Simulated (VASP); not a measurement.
## O: single point with PBE+D3(BJ)

The system is O.

```
O
1.0
     3.06007   -1.78873    0.01228
     3.06007    1.78873    0.01228
    -2.55402    0.00000    3.75416
O
2
Direct
  0.02049 0.02049 0.14759
  0.97951 0.97951 0.85241
```

```yaml
Program: VASP 6.6.1
Task: single point
Functional: PBE
Dispersion: D3(BJ)
Potentials_or_basis: VASP PAW PBE potentials, release 64 (O)
Cutoff: 520 eV
k_mesh: 10 × 10 × 8
Occupations: gaussian, width 0.02 eV
Spin: collinear spin, ferromagnetic start
Starting_moments: "[0.62, 0.62] μB"
```

* Pressure: 1.6 GPa
* Largest force: 1.154 eV/Å
* Band gap on the k mesh: 1.60 eV (least direct gap 1.78 eV)
* Net moment: 2.00 μB per cell
* Site moments: O +0.81 μB
* Valence electrons inside the program's atomic spheres: O 4.91
* Dispersion energy per atom: -0.037 eV

Forces on the atoms (eV/Å):
```
O   -0.479  0.000  1.050
O    0.479  0.000 -1.050
```

Stress tensor (GPa, compression positive):
```
 0.71  0.00 -2.02
 0.00 -0.21  0.00
-2.02  0.00  4.22
```

Levels at points of the mesh, in eV from the valence-band top:
Spin up:
```tsv
k point	band 3	band 4	band 5	band 6	band 7	band 8	band 9	band 10	band 11	band 12
(0.00, 0.00, 0.00)	-7.23	-6.55	-6.53	-0.36	-0.15	6.51	10.77	14.16	15.08	17.10
(0.50, 0.00, 0.00)	-7.20	-6.92	-6.62	-0.44	-0.11	9.47	10.79	10.79	14.36	14.83
(0.50, 0.50, 0.00)	-7.16	-6.78	-6.77	-0.16	0.00	10.01	10.50	11.23	11.56	14.01
(0.00, 0.00, 0.50)	-6.66	-6.62	-6.60	-0.19	-0.06	7.00	8.29	11.99	16.89	16.90
(0.50, 0.00, 0.50)	-7.06	-6.71	-6.67	-0.57	-0.18	8.50	10.36	11.89	12.90	15.46
(0.50, 0.50, 0.50)	-7.06	-6.79	-6.69	-0.42	-0.21	8.15	10.22	11.60	15.21	16.34
```
Spin down:
```tsv
k point	band 2	band 3	band 4	band 5	band 6	band 7	band 8	band 9
(0.00, 0.00, 0.00)	-12.01	-6.38	-4.62	-4.60	1.93	2.21	6.89	11.88
(0.50, 0.00, 0.00)	-12.05	-6.03	-5.44	-4.71	1.83	2.25	10.04	11.16
(0.50, 0.50, 0.00)	-12.17	-5.87	-5.37	-4.88	2.16	2.40	10.79	10.93
(0.00, 0.00, 0.50)	-12.31	-5.73	-4.71	-4.67	2.13	2.32	7.61	8.66
(0.50, 0.00, 0.50)	-12.17	-5.74	-5.26	-4.82	1.60	2.16	9.27	10.83
(0.50, 0.50, 0.50)	-12.13	-5.88	-5.25	-4.78	1.81	2.12	8.81	10.68
```

Run time: 4.8 min on 1 thread of Intel(R) Xeon(R) Platinum 8488C (Sapphire Rapids), with other jobs on the host, peak memory 0.34 GiB.

Caveat: the standard files for N, O and F lose accuracy on very short bonds; forces of over 1 eV/Å act on the atoms, so gaps and moduli don't describe the material at rest. A k mesh can miss the band edges.
